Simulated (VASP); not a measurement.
# Si16H7CCl4F in VASP: single point with PBE+D3(BJ)

Aim: the single point of Si16H7CCl4F with PBE+D3(BJ).

Program: VASP 6.6.1. These are calculated values, not measurements. Logs are shortened: lines on timing, memory, paths and dates and some standing lists are left out, and cuts for length are marked.

## Step 1: The cell of the first run

The cell holds a slab with vacuum, 29 atoms: a = 7.667 Å, b = 5.422 Å, c = 28.371 Å, α = 90.00°, β = 90.00°, γ = 90.00°.

## Step 2: Single point, PBE+D3(BJ)

The input, INCAR:

```
SYSTEM = Si16H7CCl4F
PREC = Accurate
ENCUT = 520
EDIFF = 1E-6
ISMEAR = 0
SIGMA = 0.05
LREAL = Auto
LASPH = .TRUE.
NELM = 60
ALGO = Normal
ISIF = 2
LWAVE = .FALSE.
LCHARG = .FALSE.
LDIPOL = .TRUE.
IDIPOL = 3
DIPOL = 0.5 0.5 0.488
GGA = PE
IVDW = 12
NBANDS = 75
```

The input, KPOINTS:

```
regular mesh
0
G
  2 3 1
  0 0 0
```

The input, POSCAR:

```
Si16H7CCl4F
1.0
    7.6671877233      0.0000000000      0.0000000000
    0.0000000000      5.4215204318      0.0000000000
    0.0000000000      0.0000000000     28.3712680262
Si Cl H C F
16 4 7 1 1
Direct
    0.2500000000      0.0000000000      0.3416774375
    0.7500000000      0.0000000000      0.3416774375
    0.5000000000      0.2500000000      0.3416774375
    0.0000000000      0.2500000000      0.3416774375
    0.5000000000      0.5000000000      0.4092386381
    0.0000000000      0.5000000000      0.4092386381
    0.7500000000      0.7500000000      0.4092386381
    0.2500000000      0.7500000000      0.4092386381
    0.7500027728      0.0015360575      0.4759448953
    0.2499997117      0.0017315159      0.4760569825
   -0.0000486258      0.2486015821      0.4760974136
    0.5000512303      0.2485966121      0.4760979709
   -0.0003512901      0.5018605791      0.5431968169
    0.5003555886      0.5018761507      0.5431954613
    0.2499981477      0.7486277506      0.5431559092
    0.7500063438      0.7498507391      0.5431297830
    0.2499985321      0.8573823612      0.2746762300
    0.7500014350      0.8576602996      0.2746389978
    0.5000886173      0.3928882892      0.2746950053
   -0.0000884994      0.3928906819      0.2746950548
   -0.0006113863      0.3390332048      0.5861212230
    0.5006140015      0.3390501785      0.5861222818
    0.2500022619      0.9116727289      0.5860607208
    0.7500044151      0.9147025819      0.5855927270
    0.6971923980      1.0885730532      0.7380818435
    0.6683484642      0.7592352420      0.7387512051
    0.8845485080      0.8886072616      0.7383838127
    0.7499976106      0.9114244505      0.7257981815
    0.7496140876      0.9087177104      0.6768138442
```

Potentials or basis: VASP PAW PBE potentials, release 64 (Si, Cl, H, C, F).

Run with:

```bash
$ cat potpaw_PBE.64/Si/POTCAR potpaw_PBE.64/Cl/POTCAR potpaw_PBE.64/H/POTCAR potpaw_PBE.64/C/POTCAR potpaw_PBE.64/F/POTCAR > POTCAR
$ mpirun -np 1 vasp_std > vasp.out
```

OUTCAR:

```text
SYSTEM = Si16H7CCl4F
   PREC = Accurate
   ENCUT = 520
   EDIFF = 1E-6
   ISMEAR = 0
   LREAL = Auto
   LASPH = .TRUE.
   NELM = 60
   ISIF = 2
   GGA = PE
   IVDW = 12
 IVDW          = 12

 ion  position               nearest neighbor table
   1  0.250  0.000  0.342-  17 2.05   8 2.35   3 2.35   4 2.35
   2  0.750  0.000  0.342-  18 2.05   7 2.35   3 2.35   4 2.35
   3  0.500  0.250  0.342-  19 2.05   5 2.35   1 2.35   2 2.35
   4  0.000  0.250  0.342-  20 2.05   6 2.35   1 2.35   2 2.35
   5  0.500  0.500  0.409-  12 2.34   3 2.35   8 2.35   7 2.35
   6  0.000  0.500  0.409-  11 2.34   4 2.35   8 2.35   7 2.35
[... 8 lines left out ...]
  15  0.250  0.749  0.543-  23 1.50  13 2.34  14 2.34  10 2.35
  16  0.750  0.750  0.543-  24 1.50  13 2.34  14 2.34   9 2.34
  17  0.250  0.857  0.275-   1 2.05
  18  0.750  0.858  0.275-   2 2.05
  19  0.500  0.393  0.275-   3 2.05
  20  1.000  0.393  0.275-   4 2.05
  21  0.999  0.339  0.586-  13 1.50
  22  0.501  0.339  0.586-  14 1.50
  23  0.250  0.912  0.586-  15 1.50
  24  0.750  0.915  0.586-  16 1.50
  25  0.697  0.089  0.738-  28 1.10
  26  0.668  0.759  0.739-  28 1.10
  27  0.885  0.889  0.738-  28 1.10
  28  0.750  0.911  0.726-  27 1.10  26 1.10  25 1.10  29 1.39
  29  0.750  0.909  0.677-  28 1.39

  LATTYP: Found a simple orthorhombic cell.
 ALAT       =     5.4215204318
 B/A-ratio  =     1.4142135624
 C/A-ratio  =     5.2330832989

  Lattice vectors:

 A1 = (   0.0000000000,  -5.4215204318,   0.0000000000)
 A2 = (   7.6671877233,   0.0000000000,   0.0000000000)
 A3 = (   0.0000000000,   0.0000000000,  28.3712680262)

Analysis of symmetry for initial positions (statically):
=====================================================================
 Subroutine PRICEL returns:
 Original cell was already a primitive cell.

 Routine SETGRP: Setting up the symmetry group for a
 simple orthorhombic supercell.

 Subroutine GETGRP returns: Found  1 space group operations
 (whereof  1 operations were pure point group operations)
 out of a pool of  8 trial point group operations.

The static configuration has the point symmetry C_1 .

Analysis of symmetry for dynamics (positions and initial velocities):
=====================================================================
 Subroutine PRICEL returns:
 Original cell was already a primitive cell.

 Routine SETGRP: Setting up the symmetry group for a
 simple orthorhombic supercell.

 Subroutine GETGRP returns: Found  1 space group operations
[... 147 lines left out ...]
   NELECT =     110.0000    total number of electrons
   NUPDOWN=      -1.0000    fix difference up-down
   EMIN   =  10.00;   EMAX   =-10.00  energy-range for DOS
   EFERMI =   0.00;   METHOD = LEGACY
   ISMEAR =     0;   SIGMA  =   0.05  broadening in eV -4-tet -1-fermi 0-gaus
   EFERMI_NEDOS =   21; number of points for ismear=-14 and -15
   IALGO  =     38    algorithm
   IMIX   =      4    mixing-type and parameters
     AMIX     =   0.40;   BMIX     =  1.00
     AMIX_MAG =   1.60;   BMIX_MAG =  1.00
  volume/ion in A,a.u.               =      40.67       274.43
  Fermi-wavevector in a.u.,A,eV,Ry     =   0.742438  1.403005  7.499732  0.551215
  Thomas-Fermi vector in A             =   1.837317
   LORBIT       =      0    0 simple, 1 ext, 2 COOP (PROOUT), +10 PAW based schemes
   GGA     = PE    functional components
   LHFCALC =     F    Hartree Fock is set to
   AEXX    =    0.0000 exact exchange contribution
   IVDW    =    12    specifies the selected vdW correction
   LEPSILON=     F    determine dielectric tensor
   LRPA    =     F    only Hartree local field effects (RPA)
 non-spin polarized calculation
 Gauss-broadening in eV      SIGMA  =   0.05
  energy-cutoff  :      520.00
  volume of cell :     1179.33
 maximum number of plane-waves:     31790
 NGX is ok and might be reduce to    60

 number of electron     110.0000016 magnetization

 dipolmoment           0.000000      0.000000     -0.602747 electrons x Angstroem

 Free energy of the ion-electron system (eV)
  ---------------------------------------------------
  ext. energy  EPLUGINS =         0.00000000
  ---------------------------------------------------
  free energy    TOTEN  =      -135.51412145 eV

  energy without entropy =     -135.51412145  energy(sigma->0) =     -135.51412145

 E-fermi :  -0.5920     XC(G=0):  -4.2174

 val. band max:       -0.8217993294   @ k =   0.0000   0.0000   0.0000
 cond. band min:       0.1711612075   @ k =   0.0000   0.0000   0.0000
 fundamental gap:      0.9929605370
 Fermi energy:        -0.5920127394

 k-point     1 :       0.0000    0.0000    0.0000
  band No.  band energies     occupation
      1     -26.9315      2.00000
      2     -16.8892      2.00000
      3     -16.3688      2.00000
      4     -16.3673      2.00000
      5     -16.0466      2.00000
      6     -14.4938      2.00000
[... 269 lines left out ...]
     66       2.6125      0.00000
     67       2.7573      0.00000
 [bands above 67 left out]

------------------------ aborting loop because EDIFF is reached ----------------------------------------

 vacuum level on the upper side and lower side of the slab       (xc-potential included)        -1.389         1.199

 Edisp (eV)   -4.96919

 E8    (eV) :    -2.0256

  FORCE on cell =-STRESS in cart. coord.  units (eV):
  Direction    XX          YY          ZZ          XY          YZ          ZX
  --------------------------------------------------------------------------------------
  -------------------------------------------------------------------------------------
  Total       5.94220     7.35688    -1.64924     0.00008    -0.01280     0.00091
  in kB       8.07276     9.99467    -2.24057     0.00011    -0.01739     0.00123
  external pressure =        5.28 kB  Pullay stress =        0.00 kB

 VOLUME and BASIS-vectors are now :
 -----------------------------------------------------------------------------
  energy-cutoff  :      520.00
  volume of cell :     1179.33
      direct lattice vectors                 reciprocal lattice vectors
     7.667187723  0.000000000  0.000000000     0.130425918  0.000000000  0.000000000
     0.000000000  5.421520432  0.000000000     0.000000000  0.184450103  0.000000000
     0.000000000  0.000000000 28.371268026     0.000000000  0.000000000  0.035246927

 POSITION                                       TOTAL-FORCE (eV/Angst)
 -----------------------------------------------------------------------------------
      1.91680      0.00000      9.69382        -0.000075      0.563778      0.156603
      5.75039      0.00000      9.69382        -0.000065      0.552588      0.152860
      3.83359      1.35538      9.69382         0.000473     -0.559782      0.157375
      0.00000      1.35538      9.69382        -0.000625     -0.559644      0.157367
      3.83359      2.71076     11.61062        -0.002253      0.265101     -0.187843
      0.00000      2.71076     11.61062         0.002120      0.265143     -0.188076
[... 21 lines left out ...]
      5.75037      4.94131     20.59181         0.001047      0.002676      0.355810
      5.74743      4.92663     19.20207        -0.000428     -0.006125     -0.349152
 -----------------------------------------------------------------------------------
    total drift:                                0.002227     -0.001419     -0.018252

  FREE ENERGIE OF THE ION-ELECTRON SYSTEM (eV)
  ---------------------------------------------------
  free  energy   TOTEN  =      -140.4833150443 eV

  energy  without entropy=     -140.4833150443  energy(sigma->0) =     -140.48331504

 vacuum level on the upper side and lower side of the slab         2.115         4.747
```

Run time: 19 min. Hardware: 1 thread of Intel Xeon (Emerald Rapids), shared host; peak memory 1.1 GiB.

Results:

```yaml
Free_energy: -140.4833 eV
Largest_force: 0.585 eV/Å
Band_gap_on_the_k_mesh: 0.99 eV
Dispersion_energy_per_atom: -0.171 eV
```

Forces in eV/Å, atoms in the order of the input:
```
Si   0.000  0.564  0.157
Si   0.000  0.553  0.153
Si   0.000 -0.560  0.157
Si  -0.001 -0.560  0.157
Si  -0.002  0.265 -0.188
Si   0.002  0.265 -0.188
Si   0.000 -0.266 -0.220
Si   0.000 -0.262 -0.192
Si   0.000  0.005  0.005
Si   0.000  0.000  0.003
Si  -0.001  0.002 -0.002
Si   0.001  0.002 -0.002
Si  -0.002 -0.004  0.002
Si   0.002 -0.004  0.002
Si   0.000 -0.001  0.001
Si   0.000  0.001 -0.007
Cl   0.000  0.006  0.043
Cl   0.000  0.007  0.046
Cl  -0.001 -0.006  0.045
Cl   0.001 -0.006  0.045
H    0.002  0.005 -0.008
H   -0.002  0.005 -0.008
H    0.000 -0.005 -0.008
H    0.000 -0.004 -0.003
H   -0.013  0.032  0.000
H   -0.021 -0.027  0.003
H    0.035 -0.004  0.002
C    0.001  0.003  0.356
F    0.000 -0.006 -0.349
```

Levels at points of the mesh, in eV from the valence-band top:
| k point | band 53 | band 54 | band 55 | band 56 | band 57 | band 58 |
| --- | --- | --- | --- | --- | --- | --- |
| (0.00, 0.00, 0.00) | -0.85 | -0.59 | 0.00 | 0.99 | 1.44 | 1.44 |
| (0.50, 0.00, 0.00) | -1.38 | -1.16 | -1.15 | 1.55 | 1.56 | 1.81 |
